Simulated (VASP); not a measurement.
# ZnSe in VASP: notebook, part 2 of 2

VASP 6.6.1. The steps go on from the part before.

**4. Single point, PBE+D3(BJ)**

INCAR reads:

```
PREC = Accurate
ENCUT = 400
EDIFF = 1E-6
ISMEAR = 0
SIGMA = 0.02
LREAL = False
LASPH = True
NELM = 120
ALGO = Normal
ISIF = 2
LWAVE = False
LCHARG = False
LDIPOL = True
IDIPOL = 3
DIPOL = 0.5 0.5 0.500
GGA = PE
IVDW = 12
NBANDS = 16
GGA_COMPAT = False
NELMDL = -8
```

KPOINTS reads:

```
Automatic mesh
0
Gamma
  9 9 1
```

POSCAR reads:

```
ZnSe
1.0
    4.2030000000      0.0000000000      0.0000000000
   -2.1015000000      3.6399047721      0.0000000000
    0.0000000000      0.0000000000     28.0000000000
Zn Se
1 1
Direct
    0.3333333333      0.6666666667      0.5178571429
    0.6666666667      0.3333333333      0.4821428571
```

Potentials or basis: VASP PAW PBE potentials, release 64 (Zn, Se).

Run with:

```bash
> cat potpaw_PBE.64/Zn/POTCAR potpaw_PBE.64/Se/POTCAR > POTCAR
> mpirun -np 1 vasp_std > vasp.out
```

OUTCAR:

```text
PREC = Accurate
   ENCUT = 400
   EDIFF = 1E-6
   ISMEAR = 0
   LREAL = False
   LASPH = True
   NELM = 120
   ISIF = 2
   GGA = PE
   IVDW = 12
   NELMDL = -8
 IVDW          = 12

 ion  position               nearest neighbor table
   1  0.333  0.667  0.518-   2 2.62   2 2.62   2 2.62
   2  0.667  0.333  0.482-   1 2.62   1 2.62   1 2.62

  LATTYP: Found a hexagonal cell.
 ALAT       =     4.2030000000
 C/A-ratio  =     6.6619081608

  Lattice vectors:

 A1 = (   4.2030000000,   0.0000000000,   0.0000000000)
 A2 = (  -2.1015000000,   3.6399047721,   0.0000000000)
 A3 = (   0.0000000000,   0.0000000000,  28.0000000000)

Analysis of symmetry for initial positions (statically):
=====================================================================
 Subroutine PRICEL returns:
 Original cell was already a primitive cell.

 Routine SETGRP: Setting up the symmetry group for a
 hexagonal supercell.

 Subroutine GETGRP returns: Found  6 space group operations
 (whereof  6 operations were pure point group operations)
 out of a pool of 24 trial point group operations.

The static configuration has the point symmetry C_3v.

Analysis of symmetry for dynamics (positions and initial velocities):
=====================================================================
 Subroutine PRICEL returns:
 Original cell was already a primitive cell.

 Routine SETGRP: Setting up the symmetry group for a
 hexagonal supercell.

 Subroutine GETGRP returns: Found  6 space group operations
 (whereof  6 operations were pure point group operations)
 out of a pool of 24 trial point group operations.

The dynamic configuration has the point symmetry C_3v.

 Subroutine INISYM returns: Found  6 space group operations
 (whereof  6 operations are pure point group operations),
 and found     1 'primitive' translations

----------------------------------------------------------------------------------------

                                     Primitive cell

  volume of cell :     428.3586

  direct lattice vectors                    reciprocal lattice vectors
     4.203000000  0.000000000  0.000000000     0.237925291  0.137366231  0.000000000
    -2.101500000  3.639904772  0.000000000     0.000000000  0.274732462  0.000000000
     0.000000000  0.000000000 28.000000000     0.000000000  0.000000000  0.035714286

  length of vectors
     4.203000000  4.203000000 28.000000000     0.274732462  0.274732462  0.035714286

  position of ions in fractional coordinates (direct lattice)
     0.333333333  0.666666667  0.517857143
     0.666666667  0.333333333  0.482142857

  ion indices of the primitive-cell ions
   primitive index   ion index
                 1           1
                 2           2

----------------------------------------------------------------------------------------

 KPOINTS: Automatic mesh

Automatic generation of k-mesh.
 Grid dimensions read from file:
 generate k-points for:    9    9    1

 Generating k-lattice:

  Cartesian coordinates                     Fractional coordinates (reciprocal lattice)
[... 22 lines left out ...]
  0.111111  0.111111  0.000000      6.000000
  0.222222  0.111111  0.000000     12.000000
  0.333333  0.111111  0.000000     12.000000
  0.444444  0.111111  0.000000      6.000000
  0.222222  0.222222  0.000000      6.000000
  0.333333  0.222222  0.000000     12.000000
  0.333333  0.333333  0.000000      2.000000
   k-points           NKPTS =     12   k-points in BZ     NKDIM =     12   number of bands    NBANDS=     16
   number of dos      NEDOS =    301   number of ions     NIONS =      2
   total plane-waves  NPLWV = 150528
   dimension x,y,z NGX =    28 NGY =   28 NGZ =  192
   dimension x,y,z NGXF=    56 NGYF=   56 NGZF=  384
   ions per type =               1   1
   NGX,Y,Z   is equivalent  to a cutoff of  11.08, 11.08, 11.40 a.u.
   NGXF,Y,Z  is equivalent  to a cutoff of  22.15, 22.15, 22.80 a.u.
 SYSTEM =  unknown system
   PREC   = accura    normal or accurate (medium, high low for compatibility)
   ISTART =      0    job   : 0-new  1-cont  2-samecut
   ICHARG =      2    charge: 1-file 2-atom 10-const
   ISPIN  =      1    spin polarized calculation?
   LNONCOLLINEAR =      F non collinear calculations
   LSORBIT =      F    spin-orbit coupling
   LASPH  =      T    aspherical Exc in radial PAW
   ENCUT  =  400.0 eV  29.40 Ry    5.42 a.u.   6.85  6.85 45.66*2*pi/ulx,y,z
   NELM   =    120;   NELMIN=  2; NELMDL= -8     # of ELM steps
   EDIFF  = 0.1E-05   stopping-criterion for ELM
   LREAL  =      F    real-space projection
   EDIFFG = 0.1E-04   stopping-criterion for IOM
   NSW    =      0    number of steps for IOM
   IBRION =     -1    ionic relax: 0-MD 1-quasi-New 2-CG
   NFREE  =      0    steps in history (QN), initial steepest desc. (CG)
   ISIF   =      2    stress and relaxation
   ISYM   =      2    0-nonsym 1-usesym 2-fastsym
   POTIM  = 0.5000    time-step for ionic-motion
   TEBEG  =    0.0;   TEEND  =   0.0 temperature during run
   PSTRESS=    0.0 pullay stress
   NELECT =      18.0000    total number of electrons
   NUPDOWN=      -1.0000    fix difference up-down
   EMIN   =  10.00;   EMAX   =-10.00  energy-range for DOS
   EFERMI =   0.00;   METHOD = LEGACY
   ISMEAR =     0;   SIGMA  =   0.02  broadening in eV -4-tet -1-fermi 0-gaus
   EFERMI_NEDOS =   21; number of points for ismear=-14 and -15
   IALGO  =     38    algorithm
   IMIX   =      4    mixing-type and parameters
     AMIX     =   0.40;   BMIX     =  1.00
     AMIX_MAG =   1.60;   BMIX_MAG =  1.00
  volume/ion in A,a.u.               =     214.18      1445.35
  Fermi-wavevector in a.u.,A,eV,Ry     =   0.569154  1.075545  4.407422  0.323936
  Thomas-Fermi vector in A             =   1.608677
   LORBIT       =      0    0 simple, 1 ext, 2 COOP (PROOUT), +10 PAW based schemes
   GGA     = PE    functional components
   LHFCALC =     F    Hartree Fock is set to
   AEXX    =    0.0000 exact exchange contribution
   IVDW    =    12    specifies the selected vdW correction
   LEPSILON=     F    determine dielectric tensor
   LRPA    =     F    only Hartree local field effects (RPA)
 non-spin polarized calculation
 Gauss-broadening in eV      SIGMA  =   0.02
  energy-cutoff  :      400.00
  volume of cell :      428.36
 maximum number of plane-waves:      7827
 NGX is ok and might be reduce to    28
   NGX = 13   NGY = 13   NGZ = 91

 dipolmoment           0.000000      0.000000      0.000007 electrons x Angstroem

 number of electron      18.0000019 magnetization

 dipolmoment           0.000000      0.000000     -0.159434 electrons x Angstroem

 Free energy of the ion-electron system (eV)
  ---------------------------------------------------
  ext. energy  EPLUGINS =         0.00000000
  ---------------------------------------------------
  free energy    TOTEN  =        -4.91125167 eV

  energy without entropy =       -4.91125167  energy(sigma->0) =       -4.91125167

 E-fermi :  -4.3336     XC(G=0):  -1.5253

 val. band max:       -4.4648492963   @ k =   0.0000   0.0000   0.0000
 cond. band min:      -3.0552436702   @ k =   0.0000   0.0000   0.0000
 fundamental gap:      1.4096056262
 Fermi energy:        -4.3335801874

 k-point     1 :       0.0000    0.0000    0.0000
  band No.  band energies     occupation
      1     -16.1609      2.00000
      2     -10.5702      2.00000
      3     -10.5702      2.00000
      4     -10.5327      2.00000
      5     -10.4363      2.00000
      6     -10.4363      2.00000
[... 205 lines left out ...]
      3     -10.5059      2.00000
      4     -10.4610      2.00000
      5     -10.3905      2.00000
      6     -10.2735      2.00000
[... 8 lines left out ...]
     15       3.3893      0.00000
     16       3.5691      0.00000

------------------------ aborting loop because EDIFF is reached ----------------------------------------

 vacuum level on the upper side and lower side of the slab       (xc-potential included)        -0.930         0.917

 Edisp (eV)   -0.24539

 E8    (eV) :    -0.1096

  FORCE on cell =-STRESS in cart. coord.  units (eV):
  Direction    XX          YY          ZZ          XY          YZ          ZX
  --------------------------------------------------------------------------------------
  -------------------------------------------------------------------------------------
  Total      -3.15519    -3.15519    -1.86185     0.00000     0.00000     0.00000
  in kB     -11.80126   -11.80126    -6.96384     0.00000     0.00000     0.00000
  external pressure =      -10.19 kB  Pullay stress =        0.00 kB

 VOLUME and BASIS-vectors are now :
 -----------------------------------------------------------------------------
  energy-cutoff  :      400.00
  volume of cell :      428.36
      direct lattice vectors                 reciprocal lattice vectors
     4.203000000  0.000000000  0.000000000     0.237925291  0.137366231  0.000000000
    -2.101500000  3.639904772  0.000000000     0.000000000  0.274732462  0.000000000
     0.000000000  0.000000000 28.000000000     0.000000000  0.000000000  0.035714286

 POSITION                                       TOTAL-FORCE (eV/Angst)
 -----------------------------------------------------------------------------------
     -0.00000      2.42660     14.50000         0.000000      0.000000     -1.795433
      2.10150      1.21330     13.50000        -0.000000      0.000000      1.795433
 -----------------------------------------------------------------------------------
    total drift:                                0.000007     -0.000003      0.001222

  FREE ENERGIE OF THE ION-ELECTRON SYSTEM (eV)
  ---------------------------------------------------
  free  energy   TOTEN  =        -5.1566408955 eV

  energy  without entropy=       -5.1566408955  energy(sigma->0) =       -5.15664090

 vacuum level on the upper side and lower side of the slab        -0.261         1.628
```

stdout:

```text
POSCAR found type information on POSCAR ZnSe
 POSCAR found :  2 types and       2 ions
 scaLAPACK will be used
 LDA part: xc-table for (Slater+PW92), standard interpolation
 POSCAR, INCAR and KPOINTS ok, starting setup
 FFT: planning ... GRIDC
 FFT: planning ... GRID_SOFT
 FFT: planning ... GRID
 WAVECAR not read
 entering main loop
```

Wall time 2.8 min (1 thread of Intel Xeon 8259CL, shared host); peak memory 0.41 GiB.

What came out:

| Property | Result |
| --- | --- |
| Free energy | -5.1566 eV |
| Largest force | 1.795 eV/Å |
| Band gap on the k mesh | 1.41 eV |
| Dispersion energy per atom | -0.123 eV |

Forces on the atoms (eV/Å):
```
Zn   0.000  0.000 -1.795
Se   0.000  0.000  1.795
```

**5. Single point, PBE+D3(BJ)**

This run uses another cell than the first one.

INCAR reads:

```
SYSTEM = ZnSe
PREC     = Accurate       ! precision mode
ENCUT    = 400            ! plane-wave cutoff, eV
EDIFF    = 1E-6           ! SCF threshold, eV
ISMEAR   = 0              ! smearing method
SIGMA    = 0.02           ! smearing width, eV
LREAL    = .FALSE.        ! projectors in reciprocal space
LASPH    = .TRUE.         ! aspherical terms in the spheres
NELM     = 120            ! most SCF steps
ALGO     = Normal         ! electronic algorithm
ISIF     = 2              ! what is computed and relaxed
LWAVE    = .FALSE.        ! write WAVECAR
LCHARG   = .FALSE.        ! write CHGCAR
LDIPOL   = .TRUE.       
IDIPOL   = 3            
DIPOL    = 0.5 0.5 0.500
GGA      = PE             ! functional
IVDW     = 12             ! dispersion correction
NBANDS   = 16             ! bands
GGA_COMPAT= .FALSE.      
NELMDL   = -8
```

KPOINTS reads:

```
Automatic mesh
0
G
  9 9 1
  0 0 0
```

POSCAR reads:

```
ZnSe
1.0
    4.2680000000      0.0000000000      0.0000000000
   -2.1340000000      3.6961964233      0.0000000000
    0.0000000000      0.0000000000     28.0000000000
Zn Se
1 1
Direct
    0.3333333333      0.6666666667      0.5051071429
    0.6666666667      0.3333333333      0.4948928571
```

Run with:

```bash
> cat potpaw_PBE.64/Zn/POTCAR potpaw_PBE.64/Se/POTCAR > POTCAR
> mpirun -np 1 vasp_std > vasp.out
```

Wall time 2.6 min (1 thread of Intel Xeon 8259CL, shared host); peak memory 0.41 GiB.

The run converged. Its results:

```
Free energy                : -5.6726 eV
Largest force              : 0.157 eV/Å
Band gap on the k mesh     : 1.21 eV (least direct gap 1.38 eV)
Dispersion energy per atom : -0.120 eV
```

Forces on the atoms (eV/Å):
```
Zn   0.000  0.000 -0.157
Se   0.000  0.000  0.157
```

Levels at points of the mesh, in eV from the valence-band top:
```tsv
k point	band 7	band 8	band 9	band 10	band 11	band 12
(0.00, 0.00, 0.00)	-1.18	-0.17	-0.17	1.21	4.95	5.79
```

**6. Overview**

```csv
cell,gap on the mesh (eV),largest force (eV/Å)
"a = 4.203, b = 4.203, c = 28.000 Å, angles 90.0, 90.0, 120.0°, 2 atoms, atomic positions A",1.59,0.30
"a = 4.203, b = 4.203, c = 28.000 Å, angles 90.0, 90.0, 120.0°, 2 atoms, atomic positions B",1.64,0.94
"a = 4.203, b = 4.203, c = 28.000 Å, angles 90.0, 90.0, 120.0°, 2 atoms, atomic positions C",1.41,1.80
"a = 4.268, b = 4.268, c = 28.000 Å, angles 90.0, 90.0, 120.0°, 2 atoms, atomic positions D",1.21,0.16
```

Alike in all rows: task single point; level PBE+D3(BJ); potentials or basis VASP PAW PBE potentials, release 64 (Zn, Se); no spin polarisation; k mesh 9 × 9 × 1; cutoff (eV) 400; smearing gaussian 0.02 eV.

Total energies depend on the potentials used, so only differences within one code and one set of settings carry meaning.
